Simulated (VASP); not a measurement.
# C (Fm-3m) in VASP: single point with PBE

Aim: the single point of C with PBE.

All numbers are computed with VASP 6.6.1; they aren't measurements. Logs are shortened: lines on timing, memory, paths and dates and some standing lists are left out, and cuts for length are marked.

### Step 1. The cell of the first run

It takes space group Fm-3m (No. 225, cubic). Conventional cell: a = 6.693 Å, b = 6.693 Å, c = 6.693 Å, α = 90.00°, β = 90.00°, γ = 90.00°. Within 2.0 Å of C (site symmetry -43m) lie 4 C at 1.53 Å. Within 2.0 Å of C (site symmetry 3m) lie 4 C at 1.53 to 1.57 Å.

The cell was generated, and may not be a known phase.

### Step 2. Single point, PBE

Input file INCAR:

```
SYSTEM = C
PREC     = Accurate       ! precision mode
ENCUT    = 600            ! plane-wave cutoff, eV
EDIFF    = 1E-6           ! SCF threshold, eV
ISMEAR   = 0              ! smearing method
SIGMA    = 0.1            ! smearing width, eV
LREAL    = .FALSE.        ! projectors in reciprocal space
LASPH    = .TRUE.         ! aspherical terms in the spheres
NELM     = 120            ! most SCF steps
ALGO     = Normal         ! electronic algorithm
ISIF     = 2              ! what is computed and relaxed
LWAVE    = .FALSE.        ! write WAVECAR
LCHARG   = .FALSE.        ! write CHGCAR
GGA      = PE             ! functional
NBANDS   = 31             ! bands
GGA_COMPAT= .FALSE.
```

Input file KPOINTS:

```
Automatic mesh
0
G
  4 4 4
  0 0 0
```

Input file POSCAR:

```
C
1.0
    0.0000000000      3.3466327938      3.3466327938
    3.3466327938      0.0000000000      3.3466327938
    3.3466327938      3.3466327938      0.0000000000
C
10
Direct
    0.2500000000      0.2500000000      0.2500000000
    0.8823744030      0.8823744030      0.8823744030
    0.8823744030      0.8823744030      0.3528767910
    0.8823744030      0.3528767910      0.8823744030
    0.3528767910      0.8823744030      0.8823744030
    0.6471232090      0.1176255970      0.1176255970
    0.1176255970      0.1176255970      0.6471232090
    0.1176255970      0.6471232090      0.1176255970
    0.1176255970      0.1176255970      0.1176255970
    0.7500000000      0.7500000000      0.7500000000
```

Potentials or basis: VASP PAW PBE potentials, release 64 (C).

Launch:

```sh
$ cat potpaw_PBE.64/C/POTCAR > POTCAR
$ mpirun -np 1 vasp_std > vasp.out
```

OUTCAR:

```text
SYSTEM = C
   PREC = Accurate
   ENCUT = 600
   EDIFF = 1E-6
   ISMEAR = 0
   LREAL = .FALSE.
   LASPH = .TRUE.
   NELM = 120
   ISIF = 2
   GGA = PE

 ion  position               nearest neighbor table
   1  0.250  0.250  0.250-   9 1.53   7 1.53   8 1.53   6 1.53
   2  0.882  0.882  0.882-  10 1.53   7 1.57   8 1.57   6 1.57
   3  0.882  0.882  0.353-  10 1.53   8 1.57   9 1.57   6 1.57
   4  0.882  0.353  0.882-  10 1.53   7 1.57   9 1.57   6 1.57
   5  0.353  0.882  0.882-  10 1.53   8 1.57   9 1.57   7 1.57
   6  0.647  0.118  0.118-   1 1.53   2 1.57   3 1.57   4 1.57
   7  0.118  0.118  0.647-   1 1.53   2 1.57   4 1.57   5 1.57
   8  0.118  0.647  0.118-   1 1.53   2 1.57   3 1.57   5 1.57
   9  0.118  0.118  0.118-   1 1.53   3 1.57   4 1.57   5 1.57
  10  0.750  0.750  0.750-   2 1.53   3 1.53   4 1.53   5 1.53

  LATTYP: Found a face centered cubic cell.
 ALAT       =     6.6932655876

  Lattice vectors:

 A1 = (   0.0000000000,   3.3466327938,   3.3466327938)
 A2 = (   3.3466327938,   0.0000000000,   3.3466327938)
 A3 = (   3.3466327938,   3.3466327938,   0.0000000000)

Analysis of symmetry for initial positions (statically):
=====================================================================
 Subroutine PRICEL returns:
 Original cell was already a primitive cell.

 Routine SETGRP: Setting up the symmetry group for a
 face centered cubic supercell.

 Subroutine GETGRP returns: Found 48 space group operations
 (whereof 48 operations were pure point group operations)
 out of a pool of 48 trial point group operations.

The static configuration has the point symmetry O_h .

Analysis of symmetry for dynamics (positions and initial velocities):
=====================================================================
 Subroutine PRICEL returns:
 Original cell was already a primitive cell.

 Routine SETGRP: Setting up the symmetry group for a
 face centered cubic supercell.

 Subroutine GETGRP returns: Found 48 space group operations
 (whereof 48 operations were pure point group operations)
 out of a pool of 48 trial point group operations.

The dynamic configuration has the point symmetry O_h .

 Subroutine INISYM returns: Found 48 space group operations
 (whereof 48 operations are pure point group operations),
 and found     1 'primitive' translations

----------------------------------------------------------------------------------------

                                     Primitive cell

  volume of cell :      74.9642

  direct lattice vectors                    reciprocal lattice vectors
     0.000000000  3.346632794  3.346632794    -0.149403903  0.149403903  0.149403903
     3.346632794  0.000000000  3.346632794     0.149403903 -0.149403903  0.149403903
     3.346632794  3.346632794  0.000000000     0.149403903  0.149403903 -0.149403903

  length of vectors
     4.732853485  4.732853485  4.732853485     0.258775150  0.258775150  0.258775150

  position of ions in fractional coordinates (direct lattice)
     0.250000000  0.250000000  0.250000000
     0.882374403  0.882374403  0.882374403
     0.882374403  0.882374403  0.352876791
     0.882374403  0.352876791  0.882374403
     0.352876791  0.882374403  0.882374403
     0.647123209  0.117625597  0.117625597
     0.117625597  0.117625597  0.647123209
     0.117625597  0.647123209  0.117625597
     0.117625597  0.117625597  0.117625597
     0.750000000  0.750000000  0.750000000

  ion indices of the primitive-cell ions
   primitive index   ion index
                 1           1
                 2           2
                 3           3
                 4           4
                 5           5
                 6           6
                 7           7
                 8           8
                 9           9
                10          10

----------------------------------------------------------------------------------------

 KPOINTS: Automatic mesh

Automatic generation of k-mesh.
 Grid dimensions read from file:
 generate k-points for:    4    4    4

 Generating k-lattice:

  Cartesian coordinates                     Fractional coordinates (reciprocal lattice)
    -0.037350976  0.037350976  0.037350976     0.250000000  0.000000000  0.000000000
     0.037350976 -0.037350976  0.037350976     0.000000000  0.250000000  0.000000000
     0.037350976  0.037350976 -0.037350976     0.000000000  0.000000000  0.250000000

  Length of vectors
     0.064693788  0.064693788  0.064693788

  Shift w.r.t. Gamma in fractional coordinates (k-lattice)
     0.000000000  0.000000000  0.000000000

 Subroutine IBZKPT returns following result:
 ===========================================

 Found      8 irreducible k-points:

 Following reciprocal coordinates:
            Coordinates               Weight
  0.000000  0.000000  0.000000      1.000000
  0.250000  0.000000  0.000000      8.000000
  0.500000  0.000000  0.000000      4.000000
  0.250000  0.250000  0.000000      6.000000
  0.500000  0.250000  0.000000     24.000000
 -0.250000  0.250000  0.000000     12.000000
  0.500000  0.500000  0.000000      3.000000
 -0.250000  0.500000  0.250000      6.000000
   k-points           NKPTS =      8   k-points in BZ     NKDIM =      8   number of bands    NBANDS=     31
   number of dos      NEDOS =    301   number of ions     NIONS =     10
   total plane-waves  NPLWV =  64000
   dimension x,y,z NGX =    40 NGY =   40 NGZ =   40
   dimension x,y,z NGXF=    80 NGYF=   80 NGZF=   80
   ions per type =              10
   NGX,Y,Z   is equivalent  to a cutoff of  14.05, 14.05, 14.05 a.u.
   NGXF,Y,Z  is equivalent  to a cutoff of  28.10, 28.10, 28.10 a.u.
 SYSTEM =  C
   PREC   = accura    normal or accurate (medium, high low for compatibility)
   ISTART =      0    job   : 0-new  1-cont  2-samecut
   ICHARG =      2    charge: 1-file 2-atom 10-const
   ISPIN  =      1    spin polarized calculation?
   LNONCOLLINEAR =      F non collinear calculations
   LSORBIT =      F    spin-orbit coupling
   LASPH  =      T    aspherical Exc in radial PAW
   ENCUT  =  600.0 eV  44.10 Ry    6.64 a.u.   9.45  9.45  9.45*2*pi/ulx,y,z
   NELM   =    120;   NELMIN=  2; NELMDL= -5     # of ELM steps
   EDIFF  = 0.1E-05   stopping-criterion for ELM
   LREAL  =      F    real-space projection
   EDIFFG = 0.1E-04   stopping-criterion for IOM
   NSW    =      0    number of steps for IOM
   IBRION =     -1    ionic relax: 0-MD 1-quasi-New 2-CG
   NFREE  =      0    steps in history (QN), initial steepest desc. (CG)
   ISIF   =      2    stress and relaxation
   ISYM   =      2    0-nonsym 1-usesym 2-fastsym
   POTIM  = 0.5000    time-step for ionic-motion
   TEBEG  =    0.0;   TEEND  =   0.0 temperature during run
   PSTRESS=    0.0 pullay stress
   NELECT =      40.0000    total number of electrons
   NUPDOWN=      -1.0000    fix difference up-down
   EMIN   =  10.00;   EMAX   =-10.00  energy-range for DOS
   EFERMI =   0.00;   METHOD = LEGACY
   ISMEAR =     0;   SIGMA  =   0.10  broadening in eV -4-tet -1-fermi 0-gaus
   EFERMI_NEDOS =   21; number of points for ismear=-14 and -15
   IALGO  =     38    algorithm
   IMIX   =      4    mixing-type and parameters
     AMIX     =   0.40;   BMIX     =  1.00
     AMIX_MAG =   1.60;   BMIX_MAG =  1.00
  volume/ion in A,a.u.               =       7.50        50.59
  Fermi-wavevector in a.u.,A,eV,Ry     =   1.327833  2.509240 23.988980  1.763140
  Thomas-Fermi vector in A             =   2.457116
   LORBIT       =      0    0 simple, 1 ext, 2 COOP (PROOUT), +10 PAW based schemes
   GGA     = PE    functional components
   LHFCALC =     F    Hartree Fock is set to
   AEXX    =    0.0000 exact exchange contribution
   IVDW    =     0    specifies the selected vdW correction
   LEPSILON=     F    determine dielectric tensor
   LRPA    =     F    only Hartree local field effects (RPA)
 non-spin polarized calculation
 Gauss-broadening in eV      SIGMA  =   0.10
  energy-cutoff  :      600.00
  volume of cell :       74.96
 maximum number of plane-waves:      2525
 NGX is ok and might be reduce to    40

 number of electron      39.9999999 magnetization

 Free energy of the ion-electron system (eV)
  ---------------------------------------------------
  ext. energy  EPLUGINS =         0.00000000
  ---------------------------------------------------
  free energy    TOTEN  =       -85.02713901 eV

  energy without entropy =      -85.02713901  energy(sigma->0) =      -85.02713901

 E-fermi :   6.6063     XC(G=0): -11.0691

 val. band max:        6.1059452886   @ k =   0.0000   0.0000   0.0000
 cond. band min:       8.3362209013   @ k =   0.5000   0.0000   0.0000
 fundamental gap:      2.2302756127
 Fermi energy:         6.6063333257

 k-point     1 :       0.0000    0.0000    0.0000
  band No.  band energies     occupation
      1     -14.4846      2.00000
      2      -8.3029      2.00000
      3      -8.0332      2.00000
      4      -7.0698      2.00000
      5      -7.0698      2.00000
      6      -7.0698      2.00000
[... 23 lines left out ...]
     30      16.1995      0.00000
     31      16.1995      0.00000

 k-point     2 :       0.2500    0.0000    0.0000
  band No.  band energies     occupation
      1     -14.2034      2.00000
      2      -9.7289      2.00000
      3      -8.5938      2.00000
      4      -7.3527      2.00000
      5      -7.3527      2.00000
      6      -6.0307      2.00000
[... 23 lines left out ...]
     30      15.9290      0.00000
     31      17.2256      0.00000

 k-point     3 :       0.5000    0.0000    0.0000
  band No.  band energies     occupation
      1     -13.8184      2.00000
      2     -10.7807      2.00000
      3      -8.9150      2.00000
      4      -7.5615      2.00000
      5      -7.5615      2.00000
      6      -5.1382      2.00000
[... 159 lines left out ...]
     30      15.8785      0.00000
     31      16.4632      0.00000

 k-point     8 :      -0.2500    0.5000    0.2500
  band No.  band energies     occupation
      1     -13.5329      2.00000
      2     -10.4505      2.00000
      3     -10.4505      2.00000
      4      -8.2026      2.00000
      5      -6.0739      2.00000
      6      -6.0739      2.00000
[... 23 lines left out ...]
     30      17.0262      0.00000
     31      17.0262      0.00000

------------------------ aborting loop because EDIFF is reached ----------------------------------------

  FORCE on cell =-STRESS in cart. coord.  units (eV):
  Direction    XX          YY          ZZ          XY          YZ          ZX
  --------------------------------------------------------------------------------------
  -------------------------------------------------------------------------------------
  Total        0.0806439      0.0806439      0.0806439     -0.0000000      0.0000000     -0.0000000
  in kB        1.7235663      1.7235663      1.7235663     -0.0000000      0.0000000     -0.0000000
  external PRESSURE =       1.7235663 kB  Pullay stress =       0.0000000 kB

 VOLUME and BASIS-vectors are now :
 -----------------------------------------------------------------------------
  energy-cutoff  :      600.00
  volume of cell :       74.96
      direct lattice vectors                 reciprocal lattice vectors
     0.000000000  3.346632794  3.346632794    -0.149403903  0.149403903  0.149403903
     3.346632794  0.000000000  3.346632794     0.149403903 -0.149403903  0.149403903
     3.346632794  3.346632794  0.000000000     0.149403903  0.149403903 -0.149403903

 POSITION                                       TOTAL-FORCE (eV/Angst)
 -----------------------------------------------------------------------------------
      1.67332      1.67332      1.67332        -0.000000     -0.000000      0.000000
      5.90597      5.90597      5.90597         0.001821      0.001821      0.001821
      4.13393      4.13393      5.90597        -0.001821     -0.001821      0.001821
      4.13393      5.90597      4.13393        -0.001821      0.001821     -0.001821
      5.90597      4.13393      4.13393         0.001821     -0.001821     -0.001821
      0.78730      2.55933      2.55933        -0.001821      0.001821      0.001821
      2.55933      2.55933      0.78730         0.001821      0.001821     -0.001821
      2.55933      0.78730      2.55933         0.001821     -0.001821      0.001821
      0.78730      0.78730      0.78730        -0.001821     -0.001821     -0.001821
      5.01995      5.01995      5.01995        -0.000000     -0.000000      0.000000
 -----------------------------------------------------------------------------------
    total drift:                               -0.000000     -0.000000      0.000000

  FREE ENERGIE OF THE ION-ELECTRON SYSTEM (eV)
  ---------------------------------------------------
  free  energy   TOTEN  =       -85.0271390091 eV

  energy  without entropy=      -85.0271390091  energy(sigma->0) =      -85.02713901
```

Run time: 31 s. Hardware: 1 thread of Intel Xeon 8481C, shared host; peak memory 0.22 GiB.

Results:

```yaml
Free_energy: -85.0271 eV
Pressure: 0.2 GPa
Largest_force: 0.003 eV/Å
Band_gap_on_the_k_mesh: 2.23 eV (least direct gap 3.47 eV)
```

Forces in eV/Å, atoms in the order of the input:
```
C    0.000  0.000  0.000
C    0.002  0.002  0.002
C   -0.002 -0.002  0.002
C   -0.002  0.002 -0.002
C    0.002 -0.002 -0.002
C   -0.002  0.002  0.002
C    0.002  0.002 -0.002
C    0.002 -0.002  0.002
C   -0.002 -0.002 -0.002
C    0.000  0.000  0.000
```

A k mesh can miss the band edges.
